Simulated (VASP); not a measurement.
# BaH2 (P6_3/mmc) in VASP: relaxation of cell and atoms with PBEsol

Aim: the relaxation of cell and atoms of BaH2 with PBEsol.

Program: VASP 6.6.1. These are calculated values, not measurements. Logs are shortened: lines on timing, memory, paths and dates and some standing lists are left out, and cuts for length are marked.

### 1 The cell of the first run

The structure is hexagonal, space group P6_3/mmc (No. 194). Conventional cell: a = 4.462 Å, b = 4.462 Å, c = 6.055 Å, α = 90.00°, β = 90.00°, γ = 120.00°. Ba (site symmetry -6m2) has 11 H at 2.58 to 3.03 Å within 3.4 Å. H (site symmetry -6m2) has 5 Ba at 2.58 to 3.03 Å and 6 H at 2.99 Å within 3.4 Å. H (site symmetry -3m) has 6 Ba at 2.99 Å and 8 H at 2.99 to 3.03 Å within 3.9 Å.

### 2 Relaxation of cell and atoms, PBEsol

INCAR

```
SYSTEM = BaH2
  PREC = Accurate
  ENCUT = 600
  EDIFF = 1E-6
  ISMEAR = 0
  SIGMA = 0.02
  LREAL = .FALSE.
  LASPH = .TRUE.
  NELM = 60
  ALGO = Normal
  ISIF = 3
  LWAVE = .FALSE.
  LCHARG = .FALSE.
  GGA = PS
  IBRION = 2
  NSW = 100
  EDIFFG = -0.005
```

KPOINTS

```
regular mesh
0
G
  9 9 6
  0 0 0
```

POSCAR

```
BaH2
1.0
    4.4620250523      0.0000000000      0.0000000000
   -2.2310125262      3.8642270477      0.0000000000
    0.0000000000      0.0000000000      6.0552925900
Ba H
2 4
Direct
    0.6666666700      0.3333333300      0.7500000000
    0.3333333300      0.6666666700      0.2500000000
    0.3333333300      0.6666666700      0.7500000000
    0.6666666700      0.3333333300      0.2500000000
    0.0000000000      0.0000000000      0.5000000000
    0.0000000000      0.0000000000      0.0000000000
```

Potentials or basis: VASP PAW PBE potentials, release 64 (Ba_sv, H).

Started as:

```console
$ cat potpaw_PBE.64/Ba_sv/POTCAR potpaw_PBE.64/H/POTCAR > POTCAR
$ mpirun -np 1 vasp_std > vasp.out
```

OUTCAR:

```text
SYSTEM = BaH2
   PREC = Accurate
   ENCUT = 600
   EDIFF = 1E-6
   ISMEAR = 0
   LREAL = .FALSE.
   LASPH = .TRUE.
   NELM = 60
   ISIF = 3
   GGA = PS
   IBRION = 2
   NSW = 100
   EDIFFG = -0.005

 ion  position               nearest neighbor table
   1  0.667  0.333  0.750-   3 2.58   3 2.58   3 2.58   2 3.98   2 3.98   2 3.98   2 3.98   2 3.98
                             2 3.98
   2  0.333  0.667  0.250-   4 2.58   4 2.58   4 2.58   1 3.98   1 3.98   1 3.98   1 3.98   1 3.98
                             1 3.98
   3  0.333  0.667  0.750-   1 2.58   1 2.58   1 2.58
   4  0.667  0.333  0.250-   2 2.58   2 2.58   2 2.58
   5  0.000  0.000  0.500-
   6  0.000  0.000  0.000-

  LATTYP: Found a hexagonal cell.
 ALAT       =     4.4620250523
 C/A-ratio  =     1.3570727459

  Lattice vectors:

 A1 = (   4.4620250523,   0.0000000000,   0.0000000000)
 A2 = (  -2.2310125262,   3.8642270477,   0.0000000000)
 A3 = (   0.0000000000,   0.0000000000,   6.0552925900)

Analysis of symmetry for initial positions (statically):
=====================================================================
 Subroutine PRICEL returns:
 Original cell was already a primitive cell.

 Routine SETGRP: Setting up the symmetry group for a
 hexagonal supercell.

 Subroutine GETGRP returns: Found 24 space group operations
 (whereof 12 operations were pure point group operations)
 out of a pool of 24 trial point group operations.

The static configuration has the point symmetry D_3d.
 The point group associated with its full space group is D_6h.

Analysis of symmetry for dynamics (positions and initial velocities):
=====================================================================
 Subroutine PRICEL returns:
 Original cell was already a primitive cell.

 Routine SETGRP: Setting up the symmetry group for a
 hexagonal supercell.

 Subroutine GETGRP returns: Found 24 space group operations
 (whereof 12 operations were pure point group operations)
 out of a pool of 24 trial point group operations.

The dynamic configuration has the point symmetry D_3d.
 The point group associated with its full space group is D_6h.

 Subroutine INISYM returns: Found 24 space group operations
 (whereof 12 operations are pure point group operations),
 and found     1 'primitive' translations

----------------------------------------------------------------------------------------

                                     Primitive cell

  volume of cell :     104.4070

  direct lattice vectors                    reciprocal lattice vectors
     4.462025052  0.000000000  0.000000000     0.224113488  0.129391983  0.000000000
    -2.231012526  3.864227048  0.000000000     0.000000000  0.258783966  0.000000000
     0.000000000  0.000000000  6.055292590     0.000000000  0.000000000  0.165144786

  length of vectors
     4.462025052  4.462025052  6.055292590     0.258783966  0.258783966  0.165144786

  position of ions in fractional coordinates (direct lattice)
     0.666666670  0.333333330  0.750000000
     0.333333330  0.666666670  0.250000000
     0.333333330  0.666666670  0.750000000
     0.666666670  0.333333330  0.250000000
     0.000000000  0.000000000  0.500000000
     0.000000000  0.000000000  0.000000000

  ion indices of the primitive-cell ions
   primitive index   ion index
                 1           1
                 2           2
                 3           3
                 4           4
                 5           5
                 6           6

----------------------------------------------------------------------------------------

 KPOINTS: regular mesh

Automatic generation of k-mesh.
 Grid dimensions read from file:
 generate k-points for:    9    9    6

 Generating k-lattice:

  Cartesian coordinates                     Fractional coordinates (reciprocal lattice)
     0.024901499  0.014376887  0.000000000     0.111111111 -0.000000000  0.000000000
     0.000000000  0.028753774  0.000000000     0.000000000  0.111111111  0.000000000
     0.000000000  0.000000000  0.027524131     0.000000000  0.000000000  0.166666667

  Length of vectors
     0.028753774  0.028753774  0.027524131

  Shift w.r.t. Gamma in fractional coordinates (k-lattice)
     0.000000000  0.000000000  0.000000000

 Subroutine IBZKPT returns following result:
 ===========================================

 Found     48 irreducible k-points:

 Following reciprocal coordinates:
            Coordinates               Weight
  0.000000  0.000000  0.000000      1.000000
  0.111111  0.000000  0.000000      6.000000
  0.222222  0.000000  0.000000      6.000000
  0.333333  0.000000  0.000000      6.000000
  0.444444  0.000000  0.000000      6.000000
  0.111111  0.111111  0.000000      6.000000
[... 16 lines left out ...]
  0.333333  0.222222  0.166667     24.000000
  0.333333  0.333333  0.166667      4.000000
 [... further k-points ...]
   k-points           NKPTS =     48   k-points in BZ     NKDIM =     48   number of bands    NBANDS=     16
   number of dos      NEDOS =    301   number of ions     NIONS =      6
   total plane-waves  NPLWV =  62208
   dimension x,y,z NGX =    36 NGY =   36 NGZ =   48
   dimension x,y,z NGXF=    72 NGYF=   72 NGZF=   96
   ions per type =               2   4
   NGX,Y,Z   is equivalent  to a cutoff of  13.41, 13.41, 13.18 a.u.
   NGXF,Y,Z  is equivalent  to a cutoff of  26.83, 26.83, 26.36 a.u.
 SYSTEM =  BaH2
   PREC   = accura    normal or accurate (medium, high low for compatibility)
   ISTART =      0    job   : 0-new  1-cont  2-samecut
   ICHARG =      2    charge: 1-file 2-atom 10-const
   ISPIN  =      1    spin polarized calculation?
   LNONCOLLINEAR =      F non collinear calculations
   LSORBIT =      F    spin-orbit coupling
   LASPH  =      T    aspherical Exc in radial PAW
   ENCUT  =  600.0 eV  44.10 Ry    6.64 a.u.   8.91  8.91 12.09*2*pi/ulx,y,z
   NELM   =     60;   NELMIN=  2; NELMDL= -5     # of ELM steps
   EDIFF  = 0.1E-05   stopping-criterion for ELM
   LREAL  =      F    real-space projection
   EDIFFG = -.5E-02   stopping-criterion for IOM
   NSW    =    100    number of steps for IOM
   IBRION =      2    ionic relax: 0-MD 1-quasi-New 2-CG
   NFREE  =      1    steps in history (QN), initial steepest desc. (CG)
   ISIF   =      3    stress and relaxation
   ISYM   =      2    0-nonsym 1-usesym 2-fastsym
   POTIM  = 0.5000    time-step for ionic-motion
   TEBEG  =    0.0;   TEEND  =   0.0 temperature during run
   PSTRESS=    0.0 pullay stress
   NELECT =      24.0000    total number of electrons
   NUPDOWN=      -1.0000    fix difference up-down
   EMIN   =  10.00;   EMAX   =-10.00  energy-range for DOS
   EFERMI =   0.00;   METHOD = LEGACY
   ISMEAR =     0;   SIGMA  =   0.02  broadening in eV -4-tet -1-fermi 0-gaus
   EFERMI_NEDOS =   21; number of points for ismear=-14 and -15
   IALGO  =     38    algorithm
   IMIX   =      4    mixing-type and parameters
     AMIX     =   0.40;   BMIX     =  1.00
     AMIX_MAG =   1.60;   BMIX_MAG =  1.00
  volume/ion in A,a.u.               =      17.40       117.43
  Fermi-wavevector in a.u.,A,eV,Ry     =   1.002848  1.895109 13.683448  1.005705
  Thomas-Fermi vector in A             =   2.135362
   LORBIT       =      0    0 simple, 1 ext, 2 COOP (PROOUT), +10 PAW based schemes
   GGA     = PS    functional components
   LHFCALC =     F    Hartree Fock is set to
   AEXX    =    0.0000 exact exchange contribution
   IVDW    =     0    specifies the selected vdW correction
   LEPSILON=     F    determine dielectric tensor
   LRPA    =     F    only Hartree local field effects (RPA)
 conjugate gradient relaxation of ions
 non-spin polarized calculation
 Gauss-broadening in eV      SIGMA  =   0.02
  energy-cutoff  :      600.00
  volume of cell :      104.41
 maximum number of plane-waves:      3510
 NGX is ok and might be reduce to    36

--------------------------------------- Ionic step        1  -------------------------------------------

 number of electron      23.9999999 magnetization

 Free energy of the ion-electron system (eV)
  ---------------------------------------------------
  ext. energy  EPLUGINS =         0.00000000
  ---------------------------------------------------
  free energy    TOTEN  =       -20.43554137 eV

  energy without entropy =      -20.43554137  energy(sigma->0) =      -20.43554137

------------------------ aborting loop because EDIFF is reached ----------------------------------------

  FORCE on cell =-STRESS in cart. coord.  units (eV):
  Direction    XX          YY          ZZ          XY          YZ          ZX
  --------------------------------------------------------------------------------------
  -------------------------------------------------------------------------------------
  Total       -1.1092441     -1.1092441     -1.1338123      0.0000000      0.0000000      0.0000000
  in kB      -17.0218966    -17.0218966    -17.3989068      0.0000000      0.0000000      0.0000000
  external PRESSURE =     -17.1475666 kB  Pullay stress =       0.0000000 kB
[... 185 lines left out ...]
  energy  without entropy=      -20.4660136950  energy(sigma->0) =      -20.46601370

--------------------------------------- Ionic step        6  -------------------------------------------

 number of electron      23.9999998 magnetization

 Free energy of the ion-electron system (eV)
  ---------------------------------------------------
  ext. energy  EPLUGINS =         0.00000000
  ---------------------------------------------------
  free energy    TOTEN  =       -20.46812727 eV

  energy without entropy =      -20.46812727  energy(sigma->0) =      -20.46812727

 E-fermi :   1.4074     XC(G=0):  -9.0683

 val. band max:        1.2777082408   @ k =   0.0000   0.0000   0.1667
 cond. band min:       2.7870052296   @ k =   0.3333   0.3333   0.5000
 fundamental gap:      1.5092969888
 Fermi energy:         1.4073918751

 k-point     1 :       0.0000    0.0000    0.0000
  band No.  band energies     occupation
      1     -25.7363      2.00000
      2     -25.5015      2.00000
      3     -11.6868      2.00000
      4     -10.7534      2.00000
      5     -10.7534      2.00000
      6     -10.4374      2.00000
[... 8 lines left out ...]
     15       4.9929      0.00000
     16       4.9929      0.00000
[... 420 lines left out ...]
  band No.  band energies     occupation
      1     -25.5754      2.00000
      2     -25.5754      2.00000
      3     -11.2793      2.00000
      4     -11.2793      2.00000
      5     -11.2411      2.00000
      6     -10.7283      2.00000
[... 8 lines left out ...]
     15       5.4371      0.00000
     16       6.6618      0.00000

 [... further k-points ...]

------------------------ aborting loop because EDIFF is reached ----------------------------------------

  FORCE on cell =-STRESS in cart. coord.  units (eV):
  Direction    XX          YY          ZZ          XY          YZ          ZX
  --------------------------------------------------------------------------------------
  -------------------------------------------------------------------------------------
  Total        0.0061615      0.0061615      0.0289400     -0.0000000     -0.0000000     -0.0000000
  in kB        0.1001445      0.1001445      0.4703686     -0.0000000     -0.0000000     -0.0000000
  external PRESSURE =       0.2235525 kB  Pullay stress =       0.0000000 kB
[... 21 lines left out ...]
  FREE ENERGIE OF THE ION-ELECTRON SYSTEM (eV)
  ---------------------------------------------------
  free  energy   TOTEN  =       -20.4681272675 eV

  energy  without entropy=      -20.4681272675  energy(sigma->0) =      -20.46812727

 reached required accuracy - stopping structural energy minimisation
```

Run time: 4.3 min. Hardware: 1 thread of AMD EPYC 7R13 (Zen 3), shared host; peak memory 0.28 GiB.

Results:

```yaml
Free_energy: -20.4681 eV
Relaxed_volume: 16.43 Å³/atom
Relaxed_cell: a = 4.409 Å, b = 4.409 Å, c = 5.856 Å, α = 90.00°, β = 90.00°, γ = 120.00°
Space_group_after_relaxing_to_0.1_Å: P6_3/mmc (No. 194)
Energy_gained_by_relaxing: 5.4 meV/atom
Ionic_steps: 6
Pressure_after_relaxing: 0.0 GPa
Band_gap_on_the_k_mesh: 1.51 eV (least direct gap 2.46 eV)
```

The path:
```csv
step,energy change (eV),largest force (eV/Å),pressure (GPa),volume (Å³)
1,0.0000,0.0000,-1.71,104.41
2,-0.0224,0.0000,-0.83,101.62
3,-0.0285,0.0000,-0.07,99.48
4,-0.0286,0.0000,0.00,99.29
5,-0.0305,0.0000,0.00,99.10
6,-0.0326,0.0000,0.02,98.58
```

Final structure:
```yaml
crystal:
  lattice:
    - [4.40867, 0.00000, 0.00000]
    - [-2.20434, 3.81802, 0.00000]
    - [0.00000, 0.00000, 5.85631]
  atoms:
    - { symbol: Ba, position: [0.66667, 0.33333, 0.75000] }
    - { symbol: Ba, position: [0.33333, 0.66667, 0.25000] }
    - { symbol: H, position: [0.33333, 0.66667, 0.75000] }
    - { symbol: H, position: [0.66667, 0.33333, 0.25000] }
    - { symbol: H, position: [0.00000, 0.00000, 0.50000] }
    - { symbol: H, position: [0.00000, 0.00000, 0.00000] }
```

Caveat: the PAW data sets were made with another functional, which shifts forces and pressure a little; spin-orbit coupling is left out, which moves the levels of the heavy elements. A k mesh can miss the band edges.
